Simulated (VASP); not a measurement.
# WS2 in VASP: elastic constants with PBEsol

Aim: the elastic constants of WS2 with PBEsol.

Everything below comes from runs of VASP 6.6.1. Logs are shortened: lines on timing, memory, paths and dates and some standing lists are left out, and cuts for length are marked.

## Step 1: The cell of the first run

The cell holds a slab with vacuum, 3 atoms: a = 3.146 Å, b = 3.146 Å, c = 16.953 Å, α = 90.00°, β = 90.00°, γ = 120.00°.

## Step 2: Elastic constants, PBEsol

Contents of INCAR:

```
ALGO     = Normal         # electronic algorithm
EDIFF    = 1E-8           # SCF threshold, eV
ENCUT    = 600            # plane-wave cutoff, eV
GGA      = PS             # functional
IBRION   = 6              # ionic algorithm
ISIF     = 3              # what is computed and relaxed
ISMEAR   = 0              # smearing method
KPAR     = 4            
LASPH    = T              # aspherical terms in the spheres
LCHARG   = T              # write CHGCAR
LREAL    = F              # projectors in reciprocal space
LWAVE    = F              # write WAVECAR
NELM     = 80             # most SCF steps
NFREE    = 2            
NSW      = 1              # ionic steps
POTIM    = 0.015          # step
PREC     = Accurate       # precision mode
SIGMA    = 0.01           # smearing width, eV
```

Contents of KPOINTS:

```
k-points
0
Gamma
  12 12 2
```

Contents of POSCAR:

```
WS2
1.0
    3.1456797087      0.0000000000      0.0000000000
   -1.5728398544      2.7242385399      0.0000000000
    0.0000000000      0.0000000000     16.9534499171
W S
1 2
Direct
    0.3333333333      0.6666666667      0.0000000000
    0.6666666667      0.3333333333      0.9075817220
    0.6666666667      0.3333333333      0.0924182780
```

Potentials or basis: VASP PAW PBE potentials, release 64 (W_sv, S).

The run is started by

```console
$ cat potpaw_PBE.64/W_sv/POTCAR potpaw_PBE.64/S/POTCAR > POTCAR
$ mpirun -np 4 vasp_std > vasp.out
```

OUTCAR:

```text
EDIFF = 1E-8
   ENCUT = 600
   GGA = PS
   IBRION = 6
   ISIF = 3
   ISMEAR = 0
   LASPH = T
   LREAL = F
   NELM = 80
   NFREE = 2
   NSW = 1
   POTIM = 0.015
   PREC = Accurate

 ion  position               nearest neighbor table
   1  0.333  0.667  0.000-   2 2.40   3 2.40   2 2.40   3 2.40   2 2.40   3 2.40
   2  0.667  0.333  0.908-   1 2.40   1 2.40   1 2.40
   3  0.667  0.333  0.092-   1 2.40   1 2.40   1 2.40

  LATTYP: Found a hexagonal cell.
 ALAT       =     3.1456797087
 C/A-ratio  =     5.3894393222

  Lattice vectors:

 A1 = (   3.1456797087,   0.0000000000,   0.0000000000)
 A2 = (  -1.5728398544,   2.7242385399,   0.0000000000)
 A3 = (   0.0000000000,   0.0000000000,  16.9534499171)

Analysis of symmetry for initial positions (statically):
=====================================================================
 Subroutine PRICEL returns:
 Original cell was already a primitive cell.

 Routine SETGRP: Setting up the symmetry group for a
 hexagonal supercell.

 Subroutine GETGRP returns: Found 12 space group operations
 (whereof 12 operations were pure point group operations)
 out of a pool of 24 trial point group operations.

The static configuration has the point symmetry D_3h.

Analysis of symmetry for dynamics (positions and initial velocities):
=====================================================================
 Subroutine PRICEL returns:
 Original cell was already a primitive cell.

 Routine SETGRP: Setting up the symmetry group for a
 hexagonal supercell.

 Subroutine GETGRP returns: Found 12 space group operations
 (whereof 12 operations were pure point group operations)
 out of a pool of 24 trial point group operations.

The dynamic configuration has the point symmetry D_3h.

 Subroutine INISYM returns: Found 12 space group operations
 (whereof 12 operations are pure point group operations),
 and found     1 'primitive' translations

----------------------------------------------------------------------------------------

                                     Primitive cell

  volume of cell :     145.2840

  direct lattice vectors                    reciprocal lattice vectors
     3.145679709  0.000000000  0.000000000     0.317896319  0.183537525  0.000000000
    -1.572839854  2.724238540  0.000000000     0.000000000  0.367075051  0.000000000
     0.000000000  0.000000000 16.953449917     0.000000000  0.000000000  0.058985045

  length of vectors
     3.145679709  3.145679709 16.953449917     0.367075051  0.367075051  0.058985045

  position of ions in fractional coordinates (direct lattice)
     0.333333333  0.666666667  0.000000000
     0.666666667  0.333333333  0.907581722
     0.666666667  0.333333333  0.092418278

  ion indices of the primitive-cell ions
   primitive index   ion index
                 1           1
                 2           2
                 3           3

----------------------------------------------------------------------------------------

 KPOINTS: k-points

Automatic generation of k-mesh.
 Grid dimensions read from file:
 generate k-points for:   12   12    2

 Generating k-lattice:

  Cartesian coordinates                     Fractional coordinates (reciprocal lattice)
     0.026491360  0.015294794  0.000000000     0.083333333 -0.000000000  0.000000000
     0.000000000  0.030589588  0.000000000     0.000000000  0.083333333  0.000000000
     0.000000000  0.000000000  0.029492522     0.000000000  0.000000000  0.500000000

  Length of vectors
     0.030589588  0.030589588  0.029492522

  Shift w.r.t. Gamma in fractional coordinates (k-lattice)
     0.000000000  0.000000000  0.000000000

 Subroutine IBZKPT returns following result:
 ===========================================

 Found     38 irreducible k-points:

 Following reciprocal coordinates:
            Coordinates               Weight
  0.000000  0.000000  0.000000      1.000000
[... 58 lines left out ...]
   EFERMI_NEDOS =   21; number of points for ismear=-14 and -15
   IALGO  =     38    algorithm
   IMIX   =      4    mixing-type and parameters
     AMIX     =   0.40;   BMIX     =  1.00
     AMIX_MAG =   1.60;   BMIX_MAG =  1.00
  volume/ion in A,a.u.               =      48.43       326.81
  Fermi-wavevector in a.u.,A,eV,Ry     =   0.922557  1.743381 11.580083  0.851112
  Thomas-Fermi vector in A             =   2.048097
   LORBIT       =      0    0 simple, 1 ext, 2 COOP (PROOUT), +10 PAW based schemes
   GGA     = PS    functional components
   LHFCALC =     F    Hartree Fock is set to
   AEXX    =    0.0000 exact exchange contribution
   IVDW    =     0    specifies the selected vdW correction
   LEPSILON=     F    determine dielectric tensor
   LRPA    =     F    only Hartree local field effects (RPA)
 finite differences with symmetry
 non-spin polarized calculation
 Gauss-broadening in eV      SIGMA  =   0.01
  energy-cutoff  :      600.00
  volume of cell :      145.28
 maximum number of plane-waves:      4891
 NGX is ok and might be reduce to    28
   NGX = 13   NGY = 13   NGZ = 67

--------------------------------------- Ionic step        1  -------------------------------------------

 number of electron      25.9999999 magnetization

 Free energy of the ion-electron system (eV)
  ---------------------------------------------------
  ext. energy  EPLUGINS =         0.00000000
  ---------------------------------------------------
  free energy    TOTEN  =       -25.24997310 eV

  energy without entropy =      -25.24997310  energy(sigma->0) =      -25.24997310

------------------------ aborting loop because EDIFF is reached ----------------------------------------

  FORCE on cell =-STRESS in cart. coord.  units (eV):
  Direction    XX          YY          ZZ          XY          YZ          ZX
  --------------------------------------------------------------------------------------
  -------------------------------------------------------------------------------------
  Total        0.0570699      0.0570699      0.0600365     -0.0000000      0.0000000      0.0000000
  in kB        0.6293612      0.6293612      0.6620768     -0.0000000      0.0000000      0.0000000
  external PRESSURE =       0.6402664 kB  Pullay stress =       0.0000000 kB
[... 92 lines left out ...]
  FREE ENERGIE OF THE ION-ELECTRON SYSTEM (eV)
  ---------------------------------------------------
  free  energy   TOTEN  =       -25.2375351610 eV

  energy  without entropy=      -25.2375351610  energy(sigma->0) =      -25.23753516

[... ionic steps 4 to 18 ...]

--------------------------------------- Ionic step       19  -------------------------------------------

 number of electron      25.9999999 magnetization

------------------------ aborting loop because EDIFF is reached ----------------------------------------
[... 69 lines left out ...]
--------------------------------------- Ionic step       21  -------------------------------------------

 number of electron      25.9999999 magnetization

 Free energy of the ion-electron system (eV)
  ---------------------------------------------------
  ext. energy  EPLUGINS =         0.00000000
  ---------------------------------------------------
  free energy    TOTEN  =       -25.24822625 eV

  energy without entropy =      -25.24822625  energy(sigma->0) =      -25.24822625

 E-fermi :  -0.9701     XC(G=0):  -4.6059

 val. band max:       -1.1356372348   @ k =   0.3333   0.3333   0.0000
 cond. band min:       0.8250908590   @ k =   0.3333   0.3333   0.0000
 fundamental gap:      1.9607280937
 Fermi energy:        -0.9700931078

 k-point     1 :       0.0000    0.0000    0.0000
  band No.  band energies     occupation
      1     -75.0551      2.00000
      2     -39.3299      2.00000
      3     -39.1334      2.00000
      4     -39.1334      2.00000
      5     -16.0038      2.00000
      6     -14.3404      2.00000
[... 457 lines left out ...]
      4     -39.2004      2.00000
      5     -14.4399      2.00000
      6     -13.7641      2.00000
[... 9 lines left out ...]
     16       2.5678      0.00000
     17       3.4434      0.00000

 [... further k-points ...]
[... 5 lines left out ...]
  --------------------------------------------------------------------------------------
  -------------------------------------------------------------------------------------
  Total       -0.1156724     -0.1156724     -0.4166205      0.0000000      0.0000000     -0.0000000
  in kB       -1.2756234     -1.2756234     -4.5944492      0.0000000      0.0000000     -0.0000000
  external PRESSURE =      -2.3818987 kB  Pullay stress =       0.0000000 kB
[... 18 lines left out ...]
  FREE ENERGIE OF THE ION-ELECTRON SYSTEM (eV)
  ---------------------------------------------------
  free  energy   TOTEN  =       -25.2482262477 eV

  energy  without entropy=      -25.2482262477  energy(sigma->0) =      -25.24822625

 INTERNAL STRAIN TENSORS FROM STRAINED CELLS
 ============================================

 INTERNAL STRAIN TENSOR FOR ION    1 for displacements in x,y,z  (eV/Angst):
          X           Y           Z          XY          YZ          ZX
  --------------------------------------------------------------------------------
  x     0.00000    -0.00000     0.00000    -7.38345     0.00000     0.00000
  y    -7.39189     7.40340    -0.00000    -0.00027    -0.00003    -0.00001
  z     0.00000     0.00000    -0.00000     0.00000    -0.00198     0.00000

 INTERNAL STRAIN TENSORS FROM DISPLACED ATOMS
 ============================================

 INTERNAL STRAIN TENSOR FOR ION    1 for displacements in x,y,z  (eV/Angst):
          X           Y           Z          XY          YZ          ZX
  --------------------------------------------------------------------------------
  x     0.00000    -0.00000     0.00000    -7.37855     0.00000     0.00000
  y    -7.37855     7.37855    -0.00000    -0.00000     0.00000     0.00000
  z     0.00000     0.00000     0.00000     0.00000     0.00000     0.00000

 INTERNAL STRAIN TENSOR FOR ION    3 for displacements in x,y,z  (eV/Angst):
          X           Y           Z          XY          YZ          ZX
  --------------------------------------------------------------------------------
  x    -0.00000     0.00000    -0.00000     3.68748     0.00000   -16.14228
  y     3.68748    -3.68748     0.00000     0.00000   -16.14228     0.00000
  z   -11.80673   -11.80673   -32.02226     0.00000    -0.00000    -0.00000

 Eigenvectors and eigenvalues of the dynamical matrix
 ----------------------------------------------------

   1 f  =   13.139848 THz    82.560102 2PiTHz  438.298163 cm-1    54.342022 meV
             X         Y         Z           dx          dy          dz
     -0.000000  1.816159  0.000000     0.000000    0.000000   -0.508508
      1.572840  0.908080 15.386641    -0.000000   -0.000000    0.608859
      1.572840  0.908080  1.566809    -0.000000   -0.000000    0.608859
[... 43 lines left out ...]
   9 f/i=    0.000521 THz     0.003274 2PiTHz    0.017381 cm-1     0.002155 meV
             X         Y         Z           dx          dy          dz
     -0.000000  1.816159  0.000000     0.000001   -0.000001    0.861057
      1.572840  0.908080 15.386641     0.000000   -0.000000    0.359570
      1.572840  0.908080  1.566809     0.000000   -0.000000    0.359570

--------------------------------------------------------------------------------------------------------

 ELASTIC MODULI CONTR FROM IONIC RELAXATION (kBar)
 Direction    XX          YY          ZZ          XY          YZ          ZX
 --------------------------------------------------------------------------------
 XX        -177.3970   -123.1316   -407.5475      0.0000     -0.0000      0.0000
 YY        -123.1316   -177.3970   -407.5475      0.0000     -0.0000      0.0000
 ZZ        -407.5475   -407.5475  -1105.3520      0.0000     -0.0000      0.0000
 XY           0.0000      0.0000      0.0000    -27.1327      0.0000      0.0000
 YZ          -0.0000     -0.0000     -0.0000      0.0000   -557.8388      0.0000
 ZX          -0.0000      0.0000      0.0000      0.0000      0.0000   -557.8387
 --------------------------------------------------------------------------------

 TOTAL ELASTIC MODULI (kBar)
 Direction    XX          YY          ZZ          XY          YZ          ZX
 --------------------------------------------------------------------------------
 XX         915.8160    187.4241      0.8382     -0.0000     -0.0000      0.0000
 YY         187.4241    915.8160      0.8382     -0.0000     -0.0000      0.0000
 ZZ           0.8382      0.8382      2.6060     -0.0000     -0.0000      0.0000
 XY          -0.0000     -0.0000     -0.0000    364.1960      0.0000      0.0000
 YZ          -0.0000     -0.0000     -0.0000      0.0000      0.4199     -0.0000
 ZX          -0.0000      0.0000      0.0000      0.0000     -0.0000      0.4199
 --------------------------------------------------------------------------------
```

Wall time 44 min (4 MPI ranks of Oxide Virtual Turin-like, shared host); peak memory 0.87 GiB.

Results:

```
Voigt bulk modulus                                      : 25 GPa
Highest phonon frequency at Γ, LO-TO splitting left out : 438 cm⁻¹
```

Phonon frequencies in cm⁻¹ (negative: imaginary):
```tsv
q point	frequencies
(0.000, 0.000, 0.000)	0 0 0 296 296 356 356 417 438
```

Elastic tensor in Voigt notation (GPa, in the Cartesian axes of the cell as first typed):
```
92 19  0  0  0  0
19 92  0  0  0  0
 0  0  0  0  0  0
 0  0  0  0  0  0
 0  0  0  0  0  0
 0  0  0  0  0 36
```

Clamped-ion elastic tensor (GPa):
```
109  31  41   0   0   0
 31 109  41   0   0   0
 41  41 111   0   0   0
  0   0   0  56   0   0
  0   0   0   0  56   0
  0   0   0   0   0  39
```

On the elastic constants: the cell is under a pressure of 0.06 GPa, the mean of the first three numbers on OUTCAR's first "in kB" line. VASP's IBRION = 6 tables leave the pressure out of the nine constants of the upper-left block (C11, C12, …, C33). This is a convention, and it matters only for a stressed cell: the moduli and the test of stability need the slopes of stress against strain, which include it. So 0.06 GPa was added to those nine, and the others, such as C44, are unchanged. The table in the OUTCAR excerpt is as VASP printed it.

Caveat: there is no dipole correction, which matters where the two faces differ; the PAW data sets were made with another functional, which shifts forces and pressure a little; spin-orbit coupling is left out, which moves the levels of the heavy elements.
